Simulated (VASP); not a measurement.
# LiCl (Fm-3m) in VASP: relaxation of cell and atoms with LDA

Aim: the relaxation of cell and atoms of LiCl with LDA.

Everything below comes from runs of VASP 6.6.1. Logs are shortened: lines on timing, memory, paths and dates and some standing lists are left out, and cuts for length are marked.

## Step 1: The cell of the first run

It takes space group Fm-3m (No. 225, cubic). The conventional cell has a = 5.084 Å, b = 5.084 Å, c = 5.084 Å, α = 90.00°, β = 90.00°, γ = 90.00°. Within 3.4 Å of Li (site symmetry m-3m) lie 6 Cl at 2.54 Å. Within 3.4 Å of Cl (site symmetry m-3m) lie 6 Li at 2.54 Å.

## Step 2: Relaxation of cell and atoms, LDA

File INCAR:

```
PREC = Accurate
ENCUT = 750
EDIFF = 1E-7
ISMEAR = 0
SIGMA = 0.02
LREAL = F
LASPH = T
NELM = 120
ALGO = Normal
ISIF = 3
LWAVE = F
LCHARG = F
IBRION = 2
NSW = 100
EDIFFG = -0.002
GGA_COMPAT = F
NELMIN = 4
```

File KPOINTS:

```
regular mesh
0
Gamma
  8 8 8
```

File POSCAR:

```
LiCl
1.0
    0.0000000000      2.5421223400      2.5421223400
    2.5421223400      0.0000000000      2.5421223400
    2.5421223400      2.5421223400      0.0000000000
Li Cl
1 1
Direct
    0.0000000000      0.0000000000      0.0000000000
    0.5000000000      0.5000000000      0.5000000000
```

Potentials or basis: VASP PAW LDA potentials, release 64 (Li_sv, Cl).

Run with:

```console
cat potpaw_LDA.64/Li_sv/POTCAR potpaw_LDA.64/Cl/POTCAR > POTCAR
mpirun -np 1 vasp_std > vasp.out
```

OUTCAR:

```text
PREC = Accurate
   ENCUT = 750
   EDIFF = 1E-7
   ISMEAR = 0
   LREAL = F
   LASPH = T
   NELM = 120
   ISIF = 3
   IBRION = 2
   NSW = 100
   EDIFFG = -0.002
   NELMIN = 4

 ion  position               nearest neighbor table
   1  0.000  0.000  0.000-   2 2.54   2 2.54   2 2.54   2 2.54   2 2.54   2 2.54
   2  0.500  0.500  0.500-   1 2.54   1 2.54   1 2.54   1 2.54   1 2.54   1 2.54

  LATTYP: Found a face centered cubic cell.
 ALAT       =     5.0842446800

  Lattice vectors:

 A1 = (   0.0000000000,   2.5421223400,   2.5421223400)
 A2 = (   2.5421223400,   0.0000000000,   2.5421223400)
 A3 = (   2.5421223400,   2.5421223400,   0.0000000000)

Analysis of symmetry for initial positions (statically):
=====================================================================
 Subroutine PRICEL returns:
 Original cell was already a primitive cell.

 Routine SETGRP: Setting up the symmetry group for a
 face centered cubic supercell.

 Subroutine GETGRP returns: Found 48 space group operations
 (whereof 48 operations were pure point group operations)
 out of a pool of 48 trial point group operations.

The static configuration has the point symmetry O_h .

Analysis of symmetry for dynamics (positions and initial velocities):
=====================================================================
 Subroutine PRICEL returns:
 Original cell was already a primitive cell.

 Routine SETGRP: Setting up the symmetry group for a
 face centered cubic supercell.

 Subroutine GETGRP returns: Found 48 space group operations
 (whereof 48 operations were pure point group operations)
 out of a pool of 48 trial point group operations.

The dynamic configuration has the point symmetry O_h .

 Subroutine INISYM returns: Found 48 space group operations
 (whereof 48 operations are pure point group operations),
 and found     1 'primitive' translations

----------------------------------------------------------------------------------------

                                     Primitive cell

  volume of cell :      32.8564

  direct lattice vectors                    reciprocal lattice vectors
     0.000000000  2.542122340  2.542122340    -0.196686049  0.196686049  0.196686049
     2.542122340  0.000000000  2.542122340     0.196686049 -0.196686049  0.196686049
     2.542122340  2.542122340  0.000000000     0.196686049  0.196686049 -0.196686049

  length of vectors
     3.595103890  3.595103890  3.595103890     0.340670231  0.340670231  0.340670231
[... 98 lines left out ...]
   IALGO  =     38    algorithm
   IMIX   =      4    mixing-type and parameters
     AMIX     =   0.40;   BMIX     =  1.00
     AMIX_MAG =   1.60;   BMIX_MAG =  1.00
  volume/ion in A,a.u.               =      16.43       110.86
  Fermi-wavevector in a.u.,A,eV,Ry     =   1.101206  2.080977 16.499154  1.212654
  Thomas-Fermi vector in A             =   2.237629
   LORBIT       =      0    0 simple, 1 ext, 2 COOP (PROOUT), +10 PAW based schemes
   GGA     = CA    functional components
   LHFCALC =     F    Hartree Fock is set to
   AEXX    =    0.0000 exact exchange contribution
   IVDW    =     0    specifies the selected vdW correction
   LEPSILON=     F    determine dielectric tensor
   LRPA    =     F    only Hartree local field effects (RPA)
 conjugate gradient relaxation of ions
 non-spin polarized calculation
 Gauss-broadening in eV      SIGMA  =   0.02
  energy-cutoff  :      750.00
  volume of cell :       32.86
 maximum number of plane-waves:      1543
   NGX = 17   NGY = 17   NGZ = 17

--------------------------------------- Ionic step        1  -------------------------------------------

 number of electron      10.0000000 magnetization

 number of electron       9.9999999 magnetization

 Free energy of the ion-electron system (eV)
  ---------------------------------------------------
  ext. energy  EPLUGINS =         0.00000000
  ---------------------------------------------------
  free energy    TOTEN  =        -8.07553486 eV

  energy without entropy =       -8.07553486  energy(sigma->0) =       -8.07553486

------------------------ aborting loop because EDIFF is reached ----------------------------------------

  FORCE on cell =-STRESS in cart. coord.  units (eV):
  Direction    XX          YY          ZZ          XY          YZ          ZX
  --------------------------------------------------------------------------------------
  -------------------------------------------------------------------------------------
  Total       -0.5269160     -0.5269160     -0.5269160     -0.0000000      0.0000000      0.0000000
  in kB      -25.6940518    -25.6940518    -25.6940518     -0.0000000      0.0000000      0.0000000
  external PRESSURE =     -25.6940518 kB  Pullay stress =       0.0000000 kB
[... 95 lines left out ...]
--------------------------------------- Ionic step        4  -------------------------------------------

 number of electron       9.9999999 magnetization

 Free energy of the ion-electron system (eV)
  ---------------------------------------------------
  ext. energy  EPLUGINS =         0.00000000
  ---------------------------------------------------
  free energy    TOTEN  =        -8.09530882 eV

  energy without entropy =       -8.09530882  energy(sigma->0) =       -8.09530882

 E-fermi :   1.3535     XC(G=0):  -9.5937

 val. band max:        1.2602955745   @ k =   0.0000   0.0000   0.0000
 cond. band min:       7.7757891218   @ k =   0.5000   0.0000   0.0000
 fundamental gap:      6.5154935473
 Fermi energy:         1.3534779640

 k-point     1 :       0.0000    0.0000    0.0000
  band No.  band energies     occupation
      1     -41.0689      2.00000
      2     -12.4493      2.00000
      3       1.2603      2.00000
      4       1.2603      2.00000
      5       1.2603      2.00000
      6       7.8774      0.00000
      7      13.0750      0.00000
      8      13.0750      0.00000
      9      13.0750      0.00000
[... 265 lines left out ...]
 k-point    24 :      -0.3750    0.2500    0.1250
  band No.  band energies     occupation
      1     -41.0627      2.00000
      2     -11.5593      2.00000
      3      -1.7749      2.00000
      4      -0.3417      2.00000
      5       0.5543      2.00000
      6       9.3683      0.00000
      7      10.4692      0.00000
      8      11.7518      0.00000
      9      13.4161      0.00000

 [... further k-points ...]

------------------------ aborting loop because EDIFF is reached ----------------------------------------

  FORCE on cell =-STRESS in cart. coord.  units (eV):
  Direction    XX          YY          ZZ          XY          YZ          ZX
  --------------------------------------------------------------------------------------
  -------------------------------------------------------------------------------------
  Total        0.0010602      0.0010602      0.0010602      0.0000000     -0.0000000     -0.0000000
  in kB        0.0556178      0.0556178      0.0556178      0.0000000     -0.0000000     -0.0000000
  external PRESSURE =       0.0556178 kB  Pullay stress =       0.0000000 kB
[... 17 lines left out ...]
  FREE ENERGIE OF THE ION-ELECTRON SYSTEM (eV)
  ---------------------------------------------------
  free  energy   TOTEN  =        -8.0953088248 eV

  energy  without entropy=       -8.0953088248  energy(sigma->0) =       -8.09530882

 reached required accuracy - stopping structural energy minimisation
```

It took 29 s on 1 thread of Intel Xeon 8481C, shared host; peak memory 0.16 GiB.

What came out:

| Quantity | Value |
| --- | --- |
| Free energy | -8.0953 eV |
| Relaxed volume | 15.27 Å³/atom |
| Relaxed cell | a = 3.509 Å, b = 3.509 Å, c = 3.509 Å, α = 60.00°, β = 60.00°, γ = 60.00° |
| Space group after relaxing (to 0.1 Å) | Fm-3m (No. 225) |
| Energy gained by relaxing | 9.9 meV/atom |
| Ionic steps | 4 |
| Pressure after relaxing | 0.0 GPa |
| Band gap on the k mesh | 6.52 eV (least direct gap 6.62 eV) |

Step by step:
| step | energy change (eV) | largest force (eV/Å) | pressure (GPa) | volume (Å³) |
| --- | --- | --- | --- | --- |
| 1 | 0.0000 | 0.0000 | -2.57 | 32.86 |
| 2 | -0.0152 | 0.0000 | -1.32 | 31.62 |
| 3 | -0.0198 | 0.0000 | -0.10 | 30.62 |
| 4 | -0.0198 | 0.0000 | 0.01 | 30.54 |

Final structure:
```cif
data_structure
_symmetry_space_group_name_H-M 'P 1'
_symmetry_Int_Tables_number 1
_cell_length_a 3.5086
_cell_length_b 3.5086
_cell_length_c 3.5086
_cell_angle_alpha 60.000
_cell_angle_beta 60.000
_cell_angle_gamma 60.000
_cell_volume 30.54
loop_
_atom_site_label
_atom_site_type_symbol
_atom_site_fract_x
_atom_site_fract_y
_atom_site_fract_z
_atom_site_occupancy
Li1 Li 0.00000 0.00000 0.00000 1
Cl1 Cl 0.50000 0.50000 0.50000 1
```

A k mesh can miss the band edges.
